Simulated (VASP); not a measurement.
# Zn2GeN2 (P-3m1) in VASP: notebook

Runs on Zn2GeN2. Level: PBE. Tasks: single point.

Everything below comes from runs of VASP 6.6.1. Logs are shortened: lines on timing, memory, paths and dates and some standing lists are left out, and cuts for length are marked.

## Step 1: The cell of the first run

Symmetry: P-3m1, No. 164, trigonal system. The conventional cell has a = 3.349 Å, b = 3.349 Å, c = 5.766 Å, α = 90.00°, β = 90.00°, γ = 120.00°. Zn (site symmetry 3m) has 4 N at 2.01 to 2.02 Å and 3 Zn at 2.43 Å within 2.7 Å. Ge (site symmetry -3m) has 6 N at 2.51 Å and 6 Zn at 2.89 Å and 6 Ge at 3.35 Å within 3.4 Å. Within 2.7 Å of N (site symmetry 3m) lie 4 Zn at 2.01 to 2.02 Å and 3 Ge at 2.51 Å.

The cell was generated, and may not be a known phase.

## Step 2: Single point, PBE

Input file INCAR:

```
ALGO     = Normal         # electronic algorithm
EDIFF    = 1E-6           # SCF threshold, eV
ENCUT    = 600            # plane-wave cutoff, eV
GGA      = PE             # functional
GGA_COMPAT= F            
ISIF     = 2              # what is computed and relaxed
ISMEAR   = 0              # smearing method
LASPH    = T              # aspherical terms in the spheres
LCHARG   = T              # write CHGCAR
LELF     = T              # ELF
LREAL    = F              # projectors in reciprocal space
LVHAR    = T            
LWAVE    = F              # write WAVECAR
NBANDS   = 32             # bands
NELM     = 120            # most SCF steps
PREC     = Accurate       # precision mode
SIGMA    = 0.1            # smearing width, eV
```

Input file KPOINTS:

```
k-points
0
Gamma
  6 6 4
```

Input file POSCAR:

```
Zn2GeN2
1.0
    3.3487203300      0.0000000000      0.0000000000
   -1.6743601600      2.9000768700      0.0000000000
    0.0000000000      0.0000000000      5.7657800300
Zn Ge N
2 1 2
Direct
    0.6666666700      0.3333333300      0.3721472000
    0.3333333300      0.6666666700      0.6278528000
    0.0000000000      0.0000000000      0.0000000000
    0.6666666700      0.3333333300      0.7229551100
    0.3333333300      0.6666666700      0.2770448900
```

Potentials or basis: VASP PAW PBE potentials, release 64 (Zn, Ge_d, N).

Started as:

```
$ cat potpaw_PBE.64/Zn/POTCAR potpaw_PBE.64/Ge_d/POTCAR potpaw_PBE.64/N/POTCAR > POTCAR
$ mpirun -np 1 vasp_std > vasp.out
```

OUTCAR:

```text
EDIFF = 1E-6
   ENCUT = 600
   GGA = PE
   ISIF = 2
   ISMEAR = 0
   LASPH = T
   LREAL = F
   NELM = 120
   PREC = Accurate

 ion  position               nearest neighbor table
   1  0.667  0.333  0.372-   5 2.01   5 2.01   5 2.01   4 2.02   2 2.43   2 2.43   2 2.43   3 2.89
                             3 2.89   3 2.89
   2  0.333  0.667  0.628-   4 2.01   4 2.01   4 2.01   5 2.02   1 2.43   1 2.43   1 2.43   3 2.89
                             3 2.89   3 2.89
   3  0.000  0.000  0.000-   1 2.89   2 2.89   2 2.89   1 2.89   1 2.89   2 2.89
   4  0.667  0.333  0.723-   2 2.01   2 2.01   2 2.01   1 2.02
   5  0.333  0.667  0.277-   1 2.01   1 2.01   1 2.01   2 2.02

  LATTYP: Found a hexagonal cell.
 ALAT       =     3.3487203300
 C/A-ratio  =     1.7217860740

  Lattice vectors:

 A1 = (   3.3487203300,   0.0000000000,   0.0000000000)
 A2 = (  -1.6743601600,   2.9000768700,   0.0000000000)
 A3 = (   0.0000000000,   0.0000000000,   5.7657800300)

Analysis of symmetry for initial positions (statically):
=====================================================================
 Subroutine PRICEL returns:
 Original cell was already a primitive cell.

 Routine SETGRP: Setting up the symmetry group for a
 hexagonal supercell.

 Subroutine GETGRP returns: Found 12 space group operations
 (whereof 12 operations were pure point group operations)
 out of a pool of 24 trial point group operations.

The static configuration has the point symmetry D_3d.

Analysis of symmetry for dynamics (positions and initial velocities):
=====================================================================
 Subroutine PRICEL returns:
 Original cell was already a primitive cell.

 Routine SETGRP: Setting up the symmetry group for a
 hexagonal supercell.

 Subroutine GETGRP returns: Found 12 space group operations
 (whereof 12 operations were pure point group operations)
 out of a pool of 24 trial point group operations.

The dynamic configuration has the point symmetry D_3d.

 Subroutine INISYM returns: Found 12 space group operations
 (whereof 12 operations are pure point group operations),
 and found     1 'primitive' translations

----------------------------------------------------------------------------------------

                                     Primitive cell

  volume of cell :      55.9946

[... 92 lines left out ...]
   NELM   =    120;   NELMIN=  2; NELMDL= -5     # of ELM steps
   EDIFF  = 0.1E-05   stopping-criterion for ELM
   LREAL  =      F    real-space projection
   EDIFFG = 0.1E-04   stopping-criterion for IOM
   NSW    =      0    number of steps for IOM
   IBRION =     -1    ionic relax: 0-MD 1-quasi-New 2-CG
   NFREE  =      0    steps in history (QN), initial steepest desc. (CG)
   ISIF   =      2    stress and relaxation
   ISYM   =      2    0-nonsym 1-usesym 2-fastsym
   POTIM  = 0.5000    time-step for ionic-motion
   TEBEG  =    0.0;   TEEND  =   0.0 temperature during run
   PSTRESS=    0.0 pullay stress
   NELECT =      48.0000    total number of electrons
   NUPDOWN=      -1.0000    fix difference up-down
   EMIN   =  10.00;   EMAX   =-10.00  energy-range for DOS
   EFERMI =   0.00;   METHOD = LEGACY
   ISMEAR =     0;   SIGMA  =   0.10  broadening in eV -4-tet -1-fermi 0-gaus
   EFERMI_NEDOS =   21; number of points for ismear=-14 and -15
   IALGO  =     38    algorithm
   IMIX   =      4    mixing-type and parameters
     AMIX     =   0.40;   BMIX     =  1.00
     AMIX_MAG =   1.60;   BMIX_MAG =  1.00
  volume/ion in A,a.u.               =      11.20        75.57
  Fermi-wavevector in a.u.,A,eV,Ry     =   1.555153  2.938813 32.905697  2.418500
  Thomas-Fermi vector in A             =   2.659135
   LORBIT       =      0    0 simple, 1 ext, 2 COOP (PROOUT), +10 PAW based schemes
   GGA     = PE    functional components
   LHFCALC =     F    Hartree Fock is set to
   AEXX    =    0.0000 exact exchange contribution
   IVDW    =     0    specifies the selected vdW correction
   LEPSILON=     F    determine dielectric tensor
   LRPA    =     F    only Hartree local field effects (RPA)
 non-spin polarized calculation
 Gauss-broadening in eV      SIGMA  =   0.10
  energy-cutoff  :      600.00
  volume of cell :       55.99
 maximum number of plane-waves:      1907
 NGX is ok and might be reduce to    28
   NGX = 13   NGY = 13   NGZ = 23

 number of electron      48.0000010 magnetization

 Free energy of the ion-electron system (eV)
  ---------------------------------------------------
  ext. energy  EPLUGINS =         0.00000000
  ---------------------------------------------------
  free energy    TOTEN  =       -20.40906814 eV

  energy without entropy =      -20.40906741  energy(sigma->0) =      -20.40906777

 E-fermi :   6.1088     XC(G=0): -12.1591

 val. band max:        5.8129470249   @ k =   0.1667   0.0000   0.2500
 cond. band min:       6.3963468210   @ k =   0.5000   0.0000   0.5000
 fundamental gap:      0.5833997962
 Fermi energy:         6.1088337108

 k-point     1 :       0.0000    0.0000    0.0000
  band No.  band energies     occupation
      1     -19.2440      2.00000
      2     -19.2408      2.00000
      3     -19.2408      2.00000
      4     -19.2188      2.00000
      5     -19.2188      2.00000
      6     -10.9991      2.00000
[... 829 lines left out ...]
     31      16.2048      0.00000
     32      16.2732      0.00000

------------------------ aborting loop because EDIFF is reached ----------------------------------------

  FORCE on cell =-STRESS in cart. coord.  units (eV):
  Direction    XX          YY          ZZ          XY          YZ          ZX
  --------------------------------------------------------------------------------------
  -------------------------------------------------------------------------------------
  Total        7.5936151      7.5936151      8.7343892      0.0000000      0.0000000      0.0000000
  in kB      217.2764743    217.2764734    249.9174981      0.0000004      0.0000000      0.0000000
  external PRESSURE =     228.1568153 kB  Pullay stress =       0.0000000 kB

 VOLUME and BASIS-vectors are now :
 -----------------------------------------------------------------------------
  energy-cutoff  :      600.00
  volume of cell :       55.99
      direct lattice vectors                 reciprocal lattice vectors
     3.348720330  0.000000000  0.000000000     0.298621533  0.172409223  0.000000000
    -1.674360160  2.900076870  0.000000000     0.000000000  0.344818446  0.000000000
     0.000000000  0.000000000  5.765780030     0.000000000  0.000000000  0.173437071

 POSITION                                       TOTAL-FORCE (eV/Angst)
 -----------------------------------------------------------------------------------
      1.67436      0.96669      2.14572         0.000000     -0.000000     -1.904630
     -0.00000      1.93338      3.62006        -0.000000      0.000000      1.904630
      0.00000      0.00000      0.00000        -0.000000      0.000000      0.000000
      1.67436      0.96669      4.16840         0.000000     -0.000000      1.430995
     -0.00000      1.93338      1.59738         0.000000      0.000000     -1.430995
 -----------------------------------------------------------------------------------
    total drift:                               -0.000000      0.000000      0.000000

  FREE ENERGIE OF THE ION-ELECTRON SYSTEM (eV)
  ---------------------------------------------------
  free  energy   TOTEN  =       -20.4090681419 eV

  energy  without entropy=      -20.4090674079  energy(sigma->0) =      -20.40906777
```

OSZICAR:

```text
N       E                     dE             d eps       ncg     rms          rms(c)
DAV:   1     0.427023975218E+03    0.42702E+03   -0.24919E+04  1800   0.362E+03
DAV:   2     0.413871831425E+02   -0.38564E+03   -0.36015E+03  1536   0.682E+02
DAV:   3    -0.217742621371E+02   -0.63161E+02   -0.61250E+02  1832   0.194E+02
DAV:   4    -0.245488926200E+02   -0.27746E+01   -0.27686E+01  1656   0.441E+01
DAV:   5    -0.245927343063E+02   -0.43842E-01   -0.43836E-01  1800   0.623E+00    0.170E+01
DAV:   6    -0.201934676442E+02    0.43993E+01   -0.88692E+00  2536   0.673E+01    0.114E+01
DAV:   7    -0.204671647014E+02   -0.27370E+00   -0.44263E+00  1576   0.173E+01    0.654E+00
DAV:   8    -0.204587167231E+02    0.84480E-02   -0.49251E-01  2000   0.548E+00    0.195E+00
DAV:   9    -0.204078179882E+02    0.50899E-01   -0.96479E-02  2120   0.359E+00    0.432E-01
DAV:  10    -0.204089057308E+02   -0.10877E-02   -0.22231E-02  1632   0.872E-01    0.206E-01
DAV:  11    -0.204092102220E+02   -0.30449E-03   -0.54910E-04  1872   0.278E-01    0.928E-02
DAV:  12    -0.204090651149E+02    0.14511E-03   -0.35978E-04  1880   0.208E-01    0.190E-02
DAV:  13    -0.204090685106E+02   -0.33957E-05   -0.54235E-05  1872   0.688E-02    0.122E-02
DAV:  14    -0.204090681419E+02    0.36873E-06   -0.45231E-06  1792   0.336E-02
   1 F= -.20409068E+02 E0= -.20409068E+02  d E =-.734014E-06
```

stdout:

```text
POSCAR found type information on POSCAR ZnGeN
 POSCAR found :  3 types and       5 ions
 scaLAPACK will be used
 LDA part: xc-table for (Slater+PW92), standard interpolation
 POSCAR, INCAR and KPOINTS ok, starting setup
 FFT: planning ... GRIDC
 FFT: planning ... GRID_SOFT
 FFT: planning ... GRID
 WAVECAR not read
 entering main loop
```

It took 94 s on 1 thread of Intel Xeon 8259CL, shared host; peak memory 0.21 GiB.

Results:

```yaml
Free_energy: -20.4091 eV
Pressure: 22.8 GPa
Largest_force: 1.905 eV/Å
Band_gap_on_the_k_mesh: 0.58 eV (least direct gap 0.67 eV)
```

Forces on the atoms (eV/Å):
```
Zn   0.000  0.000 -1.905
Zn   0.000  0.000  1.905
Ge   0.000  0.000  0.000
N    0.000  0.000  1.431
N    0.000  0.000 -1.431
```

Caveat: the cell stands under pressure; forces of over 1 eV/Å act on the atoms, so gaps and moduli don't describe the material at rest.

## Step 3: Single point, PBE

This run uses another cell than the first one, of 12.63 Å³/atom.

Input file INCAR:

```
ALGO = Normal
EDIFF = 1E-6
ENCUT = 600
GGA = PE
GGA_COMPAT = False
ISIF = 2
ISMEAR = 0
LASPH = True
LCHARG = False
LREAL = False
LWAVE = False
NBANDS = 32
NELM = 120
PREC = Accurate
SIGMA = 0.1
```

KPOINTS is that of step 2.

Input file POSCAR:

```
Zn2GeN2
1.0
    3.4670219954     -0.0000000030      0.0000000000
   -1.7335109951      3.0025291249      0.0000000000
    0.0000000000      0.0000000000      6.0678309740
Zn Ge N
2 1 2
Direct
    0.6666666667      0.3333333333      0.3472283449
    0.3333333333      0.6666666667      0.6527716551
    0.0000000000      0.0000000000      0.0000000000
    0.6666666667      0.3333333333      0.7305149372
    0.3333333333      0.6666666667      0.2694850628
```

Potentials or basis: VASP PAW PBE potentials, release 64 (Zn, Ge_d, N).

Started as:

```
$ cat potpaw_PBE.64/Zn/POTCAR potpaw_PBE.64/Ge_d/POTCAR potpaw_PBE.64/N/POTCAR > POTCAR
$ mpirun -np 1 vasp_std > vasp.out
```

OUTCAR:

```text
EDIFF = 1E-6
   ENCUT = 600
   GGA = PE
   ISIF = 2
   ISMEAR = 0
   LASPH = True
   LREAL = False
   NELM = 120
   PREC = Accurate

 ion  position               nearest neighbor table
   1  0.667  0.333  0.347-   5 2.06   5 2.06   5 2.06   4 2.33   2 2.73   2 2.73   2 2.73   3 2.91
                             3 2.91   3 2.91
   2  0.333  0.667  0.653-   4 2.06   4 2.06   4 2.06   5 2.33   1 2.73   1 2.73   1 2.73   3 2.91
                             3 2.91   3 2.91
   3  0.000  0.000  0.000-   1 2.91   2 2.91   2 2.91   1 2.91   1 2.91   2 2.91
[... 1044 lines left out ...]
  -------------------------------------------------------------------------------------
  Total        0.1933787      0.1933787      0.0970071      0.0000000      0.0000000      0.0000000
  in kB        4.9050319      4.9050319      2.4605754      0.0000000      0.0000000      0.0000000
  external PRESSURE =       4.0902131 kB  Pullay stress =       0.0000000 kB

 VOLUME and BASIS-vectors are now :
 -----------------------------------------------------------------------------
  energy-cutoff  :      600.00
  volume of cell :       63.17
      direct lattice vectors                 reciprocal lattice vectors
     3.467021995 -0.000000003  0.000000000     0.288431975  0.166526278  0.000000000
    -1.733510995  3.002529125  0.000000000     0.000000000  0.333052556  0.000000000
     0.000000000  0.000000000  6.067830974     0.000000000  0.000000000  0.164803536

 POSITION                                       TOTAL-FORCE (eV/Angst)
 -----------------------------------------------------------------------------------
      1.73351      1.00084      2.10692         0.000000     -0.000000      0.007546
      0.00000      2.00169      3.96091        -0.000000      0.000000     -0.007546
      0.00000      0.00000      0.00000         0.000000      0.000000      0.000000
      1.73351      1.00084      4.43264         0.000000      0.000000      0.029814
      0.00000      2.00169      1.63519         0.000000      0.000000     -0.029814
 -----------------------------------------------------------------------------------
    total drift:                                0.000000     -0.000000      0.000000

  FREE ENERGIE OF THE ION-ELECTRON SYSTEM (eV)
  ---------------------------------------------------
  free  energy   TOTEN  =       -21.1304661853 eV

  energy  without entropy=      -21.1304369147  energy(sigma->0) =      -21.13045155
```

Wall time 96 s (1 thread of Intel Xeon 8259CL, shared host); peak memory 0.21 GiB.

Results:

| Property | Result |
| --- | --- |
| Free energy | -21.1305 eV |
| Pressure | 0.4 GPa |
| Largest force | 0.030 eV/Å |
| Band gap on the k mesh | 0.41 eV (least direct gap 0.64 eV) |

Forces on the atoms (eV/Å):
```
Zn   0.000  0.000  0.008
Zn   0.000  0.000 -0.008
Ge   0.000  0.000  0.000
N    0.000  0.000  0.030
N    0.000  0.000 -0.030
```

Stress tensor (GPa, compression positive):
```
0.49 0.00 0.00
0.00 0.49 0.00
0.00 0.00 0.25
```
